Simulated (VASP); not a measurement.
Wanted: the native input for a VASP 6.6.1 run.

```yaml
Task: single point
Functional: HSE06
Potentials_or_basis: VASP PAW PBE potentials, release 64 (Ti_sv, Zn, Se)
Cutoff: 400 eV
k_mesh: 1 × 1 × 1, shifted
Occupations: fermi-dirac, width 0.01 eV
Spin: no spin polarisation
Dipole_correction: no
Grid_for_exact_exchange_PRECFOCK: Fast
Further_INCAR_settings: LREAL = Auto; ALGO = Normal; EDIFF = 1e-06; NBANDS = 159
Share_of_exact_exchange: 0.25
Screening_parameter: 0.2079 1/Å
```

The system is TiZn14Se16 (a cell with a defect).

```
CELL_PARAMETERS angstrom
-5.66488 5.66488 -5.66488
5.66488 5.66488 5.66488
5.66488 -5.66488 -5.66488
ATOMIC_POSITIONS crystal
Ti 0.11000 0.13072 0.10958
Zn 0.98976 0.24444 0.73026
Zn 0.01682 0.50155 0.49821
Zn 0.00724 0.74002 0.24562
Zn 0.24050 0.99196 0.73456
Zn 0.25942 0.26671 0.51680
Zn 0.24575 0.74003 0.00712
Zn 0.48597 0.99187 0.48592
Zn 0.51706 0.26649 0.25885
Zn 0.49784 0.50109 0.01636
Zn 0.50140 0.73492 0.73434
Zn 0.73471 0.99203 0.24025
Zn 0.73036 0.24484 0.98978
Zn 0.75250 0.51679 0.75220
Zn 0.73421 0.73485 0.50128
Se 0.00099 0.00295 0.25095
Se 0.98962 0.25959 0.98951
Se 0.99714 0.50075 0.74325
Se 0.98892 0.74218 0.49191
Se 0.25140 0.00284 0.00074
Se 0.24812 0.24931 0.75384
Se 0.25015 0.48989 0.47086
Se 0.24788 0.73131 0.24773
Se 0.49071 0.98927 0.74047
Se 0.50214 0.25383 0.50184
Se 0.47103 0.48962 0.24991
Se 0.49209 0.74214 0.98886
Se 0.74048 0.98914 0.49040
Se 0.75438 0.24943 0.24811
Se 0.74331 0.50091 0.99693
Se 0.78101 0.78462 0.78088
```

The input as run:

POSCAR

```
TiZn14Se16
1.0
   -5.6648850000      5.6648850000     -5.6648850000
    5.6648850000      5.6648850000      5.6648850000
    5.6648850000     -5.6648850000     -5.6648850000
Ti Zn Se
1 14 16
Direct
    0.1099996600      0.1307180800      0.1095821000
   -0.0102407400      0.2444359000      0.7302622600
    0.0168222200      0.5015470800      0.4982079300
    0.0072355300      0.7400168200      0.2456163300
    0.2404964300     -0.0080441300      0.7345552500
    0.2594184900      0.2667111000      0.5167986400
    0.2457509500      0.7400344000      0.0071246700
    0.4859730600     -0.0081254100      0.4859150500
    0.5170602200      0.2664906700      0.2588494200
    0.4978429500      0.5010881600      0.0163576600
    0.5014009800      0.7349192800      0.7343449000
    0.7347068200     -0.0079682800      0.2402496100
    0.7303605400      0.2448391500     -0.0102187700
    0.7524992100      0.5167858700      0.7521997600
    0.7342149000      0.7348528600      0.5012761300
    0.0009943300      0.0029453400      0.2509458400
   -0.0103833200      0.2595855100     -0.0104874400
   -0.0028619700      0.5007491800      0.7432455400
   -0.0110843800      0.7421796400      0.4919085400
    0.2514019700      0.0028412300      0.0007425700
    0.2481182000      0.2493106900      0.7538386400
    0.2501494200      0.4898916400      0.4708575000
    0.2478770600      0.7313055400      0.2477320000
    0.4907129300     -0.0107336300      0.7404694100
    0.5021441400      0.2538334000      0.5018392700
    0.4710280000      0.4896242900      0.2499124400
    0.4920850400      0.7421385000     -0.0111391800
    0.7404765800     -0.0108624000      0.4904015600
    0.7543811600      0.2494322500      0.2481132800
    0.7433102600      0.5009066900     -0.0030739900
    0.7810054900      0.7846227600      0.7808780000
```

INCAR.step1

```
SYSTEM = TiZn14Se16
PREC = Accurate ; ENCUT = 400
EDIFF = 1E-5 ; ISMEAR = -1
SIGMA = 0.01 ; LREAL = Auto
LASPH = .TRUE. ; NELM = 120
ALGO = Normal ; ISIF = 2
LWAVE = .TRUE. ; NBANDS = 159
GGA = PE ; GGA_COMPAT = .FALSE.
```

INCAR.step2

```
SYSTEM = TiZn14Se16
PREC = Accurate ; ENCUT = 400
EDIFF = 1E-6 ; ISMEAR = -1
SIGMA = 0.01 ; LREAL = Auto
LASPH = .TRUE. ; NELM = 120
ALGO = Normal ; ISIF = 2
LWAVE = .FALSE. ; LCHARG = .TRUE.
GGA = PE ; LHFCALC = .TRUE.
HFSCREEN = 0.2079 ; PRECFOCK = Fast
LELF = .TRUE. ; LVHAR = .TRUE.
NBANDS = 159 ; ISTART = 1
GGA_COMPAT = .FALSE.
```

KPOINTS

```
Automatic mesh
0
Gamma
  1 1 1
  0.25 0.25 0.25
```

Potentials or basis: VASP PAW PBE potentials, release 64 (Ti_sv, Zn, Se).

Command:

```sh
$ cat potpaw_PBE.64/Ti_sv/POTCAR potpaw_PBE.64/Zn/POTCAR potpaw_PBE.64/Se/POTCAR > POTCAR
$ cp INCAR.step1 INCAR
$ mpirun -np 1 vasp_std > vasp.out
$ cp INCAR.step2 INCAR
$ mpirun -np 1 vasp_std > vasp.out
```

Results of the run:

| Item | Value |
| --- | --- |
| Pressure | -0.3 GPa |
| Largest force | 0.414 eV/Å |
| Band gap on the k mesh | 1.92 eV |

Caveat: the k points lie up to 0.78 Å⁻¹ apart; the PAW data sets were made with another functional, which shifts forces and pressure a little.

Run time: 68 min on 1 thread of Intel Xeon 8259CL, with other jobs on the host, peak memory 0.84 GiB.
